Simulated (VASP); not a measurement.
Write the native input for VASP 6.6.1 that does the following.

* Task: G0W0 quasiparticle levels
* Functional: PBE
* Potentials or basis: VASP PAW PBE potentials, release 64 (Ga_d_GW, N_GW)
* Cutoff: 500 eV
* k mesh: 6 × 6 × 6
* Occupations: gaussian, width 0.01 eV
* Spin: no spin polarisation
* Dipole correction: no
* GW scheme: G0W0
* GW iterations: 1
* Cutoff of the response function: 150
* Frequency points: 96
* Empty bands: 93
* Further INCAR settings: ALGO = EVGW0; EDIFF = 1e-08; NBANDS = 102

The system is GaN.

```xyz
2
Lattice="0.0215 2.2480 2.2480 2.2480 0.0215 2.2480 2.2480 2.2480 0.0215" Properties=species:S:1:pos:R:3 pbc="T T T"
Ga    0.0033    0.0033    0.0033
N     1.1261    1.1261    1.1261
```

The input as run:

POSCAR

```
GaN
1.0
    0.0215465101      2.2480095258      2.2480095258
    2.2480095258      0.0215465101      2.2480095258
    2.2480095258      2.2480095258      0.0215465101
Ga N
1 1
Direct
    0.0007339372      0.0007339372      0.0007339372
    0.2492660628      0.2492660628      0.2492660628
```

INCAR.step1

```
SYSTEM = GaN
PREC = Accurate
ENCUT = 500
EDIFF = 1E-8
ISMEAR = 0
SIGMA = 0.01
LREAL = .False.
LASPH = .True.
NELM = 100
ALGO = Normal
LWAVE = .True.
LCHARG = .False.
GGA = PE
```

INCAR.step2

```
SYSTEM = GaN
PREC = Accurate
ENCUT = 500
EDIFF = 1E-8
ISMEAR = 0
SIGMA = 0.01
LREAL = .False.
LASPH = .True.
NELM = 1
ALGO = Exact
LWAVE = .True.
LCHARG = .False.
GGA = PE
NBANDS = 102
LOPTICS = .True.
ISTART = 1
```

INCAR.step3

```
SYSTEM = GaN
PREC = Accurate
ENCUT = 500
EDIFF = 1E-8
ISMEAR = 0
SIGMA = 0.01
LREAL = .False.
LASPH = .True.
ALGO = EVGW0
LWAVE = .False.
LCHARG = .False.
GGA = PE
NELMGW = 1
NBANDS = 102
ENCUTGW = 150.0
NOMEGA = 96
PRECFOCK = Fast
ISTART = 1
NBANDSGW = 17
OMEGAMAX = 20
```

KPOINTS

```
Automatic mesh
0
Gamma
  6 6 6
  0 0 0
```

Potentials or basis: VASP PAW PBE potentials, release 64 (Ga_d_GW, N_GW).

The run is started by

```console
$ cat potpaw_PBE.64/Ga_d_GW/POTCAR potpaw_PBE.64/N_GW/POTCAR > POTCAR
$ cp INCAR.step1 INCAR
$ mpirun -np 1 vasp_std > vasp.out
$ cp INCAR.step2 INCAR
$ mpirun -np 1 vasp_std > vasp.out
$ cp INCAR.step3 INCAR
$ mpirun -np 1 vasp_std > vasp.out
```

Results of the run:

```yaml
Quasiparticle_gap: 2.99 eV
Least_direct_quasiparticle_gap: 2.99 eV
Band_gap_of_the_starting_levels_on_the_mesh: 1.83 eV
Least_direct_gap_of_the_starting_levels_on_the_mesh: 1.83 eV
```

Caveat: the k points lie up to 0.41 Å⁻¹ apart; bands, screening cutoff and mesh are small and nothing is extrapolated, so the quasiparticle values aren't converged; the structure was generated, so it needn't be the stable form of GaN.

Wall time 26 min on 1 thread of Intel Xeon 8259CL, with other jobs on the host, peak memory 0.58 GiB.
